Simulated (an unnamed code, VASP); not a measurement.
# Two plane-wave programs on Ir4Pt

```
CELL_PARAMETERS angstrom
4.68539 0.00000 0.00000
0.00000 4.68539 0.00000
0.00000 0.00000 4.68539
ATOMIC_POSITIONS crystal
Ir 0.50000 0.50000 0.50000
Ir 0.00000 0.50000 0.50000
Ir 0.50000 0.00000 0.50000
Ir 0.50000 0.50000 0.00000
Pt 0.00000 0.00000 0.00000
```

Change from the starting cell: species swapped into the Mn4N type (Pm-3m, No. 221).

Alike in both runs: functional PBE; k mesh 4 × 4 × 4; occupations gaussian, width 0.2 eV; no spin polarisation.

The unnamed code relaxed the structure, and its values are those at the end. VASP's run is a single point on that final structure, the one shown.

```csv
,VASP,unnamed code
version,VASP 6.6.1,unnamed code
potentials or method,"VASP PAW PBE potentials, release 64 (Ir, Pt)","scalar-relativistic, plane waves, PAW"
plane-wave cutoff (eV),520,420
valence electrons in the cell,46,86
```

```tsv
	VASP	unnamed code	unnamed code less VASP
gap on the k mesh at the Fermi level (eV)	none	none	-
pressure (GPa)	0.0	0.1	+0.08
```

A gap of «none» marks a metal or a gap that the smearing closes. With one functional, cell and mesh, what is left measures potentials, basis and numerics. VASP's potentials hold 46 valence electrons a cell and the unnamed code's 86, so a difference there can come from the potentials and not from the codes.

Neither program's run includes spin-orbit coupling.

How long it took:

- unnamed code: 20 s of wall time on 1 thread of an Intel Xeon Platinum 8488C (Sapphire Rapids), started by `dft run input.yaml --threads 1 --pin off --max-ram 2560MiB --backend cpu --events-out ev --progress --plain --runs-dir out`.

Each run was timed once on a shared host, so it is rough. The unnamed code's time covers its whole relaxation, of 9 steps. The unnamed code was a development build.
